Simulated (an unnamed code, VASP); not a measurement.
Two plane-wave programs on ZnS

The input POSCAR:

```
ZnS
1.0
    1.9030712000      1.0987386696      9.3519478333
   -1.9030712000      1.0987386696      9.3519478333
    0.0000000000     -2.1974773392      9.3519478333
Zn S
3 3
Direct
    0.9999711367      0.9999711367      0.9999711367
    0.2222694100      0.2222694100      0.2222694100
    0.4446134433      0.4446134433      0.4446134433
    0.0832671700      0.0832671700      0.0832671700
    0.5278423033      0.5278423033      0.5278423033
    0.3053625400      0.3053625400      0.3053625400
```

The input INCAR.step1:

```
PREC = Accurate ; ENCUT = 550
ISMEAR = 0 ; SIGMA = 0.01
LREAL = False ; LASPH = True
NELM = 200 ; LDAU = True
LDAUTYPE = 2 ; LDAUL = 2 -1
LDAUU = 3 0 ; LDAUJ = 0 0
NBANDS = 36 ; GGA = PE
ALGO = Normal ; EDIFF = 1E-5
LWAVE = True ; LCHARG = False
GGA_COMPAT = False
```

INCAR.step2

```
PREC = Accurate ; ENCUT = 550
EDIFF = 1E-6 ; ISMEAR = 0
SIGMA = 0.01 ; LREAL = False
LASPH = True ; NELM = 200
ALGO = Normal ; ISIF = 2
LWAVE = False ; LCHARG = False
LDAU = True ; LDAUTYPE = 2
LDAUL = 2 -1 ; LDAUU = 3 0
LDAUJ = 0 0 ; LDAUPRINT = 1
METAGGA = R2SCAN ; LMIXTAU = True
NBANDS = 36 ; ISTART = 1
GGA_COMPAT = False
```

Contents of KPOINTS:

```
Automatic mesh
0
Gamma
  6 6 6
```

Input for the unnamed code:

```yaml
crystal:
  lattice:
    a: 3.8061424
    b: 3.8061424
    c: 28.0558435
    alpha: 90.0
    beta: 90.0
    gamma: 120.0
  space_group: 160
  atoms:
    - { symbol: Zn, position: [0.6666666666666666, 0.3333333333333333, 0.33330447] }
    - { symbol: Zn, position: [0.0, 0.0, 0.22226941] }
    - { symbol: Zn, position: [0.3333333333333333, 0.6666666666666666, 0.11128011] }
    - { symbol: S, position: [0.0, 0.0, 0.08326717] }
    - { symbol: S, position: [0.3333333333333333, 0.6666666666666666, 0.19450897] }
    - { symbol: S, position: [0.0, 0.0, 0.30536254] }
  reduce_to_primitive: true
kpoints:
  mp_grid:
    grid: [6, 6, 6]
hamiltonian:
  xc: r2scan
  hubbard:
    - { species: Zn, l: d, u_eff: 3.0 }
scf:
  occupations:
    method: fixed
output:
  eigenvalues: true
```

Alike in both runs: task single point; functional r2SCAN; k mesh 6 × 6 × 6; no spin polarisation; Hubbard terms Zn d U = 3.0 eV.

|  | VASP | unnamed code |
| --- | --- | --- |
| version | VASP 6.6.1 | unnamed code |
| potentials or method | VASP PAW PBE potentials, release 64 (Zn, S), cutoff 550 eV | plane waves, PAW |
| occupations | gaussian, width 0.01 eV | fixed |
| valence electrons in the cell | 54 | 54 |

VASP gave:

```
gap on the k mesh at the Fermi level (eV) : 2.98
```

Q: What did the unnamed code give for the same quantities?

A: gap on the k mesh at the Fermi level (eV): 2.88.

VASP's potentials were made for PBE, not for r2SCAN. The programs project onto different local orbitals, so the same U acts differently, and such runs can settle in different states.
